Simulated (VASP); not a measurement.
Input of a VASP 6.6.1 run:

Contents of INCAR:

```
SYSTEM = H3Rh
ALGO = Normal
EDIFF = 1E-7
EDIFFG = -0.04
ENCUT = 500
GGA = PE
GGA_COMPAT = .FALSE.
IBRION = 2
ISIF = 3
ISMEAR = 0
LASPH = .TRUE.
LCHARG = .FALSE.
LREAL = .FALSE.
LWAVE = .FALSE.
NELM = 120
NELMIN = 4
NSW = 90
PREC = Accurate
SIGMA = 0.1
```

Contents of KPOINTS:

```
k-points
0
G
  4 4 6
  0 0 0
```

File POSCAR:

```
H3Rh
1.0
    3.7786835700      0.0000000000      0.0000000000
    0.0000000000      3.7786835700      0.0000000000
    0.0000000000      0.0000000000      2.6555962700
H Rh
3 1
Direct
    0.5000000000      0.5000000000      0.0000000000
    0.5000000000      0.0000000000      0.5000000000
    0.0000000000      0.5000000000      0.5000000000
    0.0000000000      0.0000000000      0.0000000000
```

Potentials or basis: VASP PAW PBE potentials, release 64 (H, Rh_pv).

Command:

```console
$ cat potpaw_PBE.64/H/POTCAR potpaw_PBE.64/Rh_pv/POTCAR > POTCAR
$ mpirun -np 1 vasp_std > vasp.out
```

**Question.** What does it give for the band gap on the k mesh?

**Answer.** Zero (bands 9 and 10 overlap by 5.32 eV).

**Question.** What does it give for the relaxed cell?

**Answer.** a = 2.844 Å, b = 2.844 Å, c = 2.836 Å, α = 90.00°, β = 90.00°, γ = 90.00°.

**Question.** What does it give for the space group after relaxing (to 0.1 Å)?

**Answer.** Pm-3m (No. 221).

**Question.** Estimate the relaxed volume.

**Answer.** 5.73 Å³/atom.

Final structure:
```yaml
crystal:
  lattice:
    - [2.84384, 0.00000, 0.00000]
    - [0.00000, 2.84384, 0.00000]
    - [0.00000, 0.00000, 2.83617]
  atoms:
    - { symbol: H, position: [0.50000, 0.50000, 0.00000] }
    - { symbol: H, position: [0.50000, 0.00000, 0.50000] }
    - { symbol: H, position: [0.00000, 0.50000, 0.50000] }
    - { symbol: Rh, position: [0.00000, 0.00000, 0.00000] }
```

Caveat: the k points lie up to 0.55 Å⁻¹ apart in the final cell, too coarse for converged energies and pressures of a metal; the volume moved by over 15 % at a fixed basis, so the end points are rough.

The PBE cell relaxation behind this (4 atoms in its input) needed 3.3 min of wall time on one MPI rank of Intel Xeon 8259CL. The host was shared with other jobs, which can slow a run.
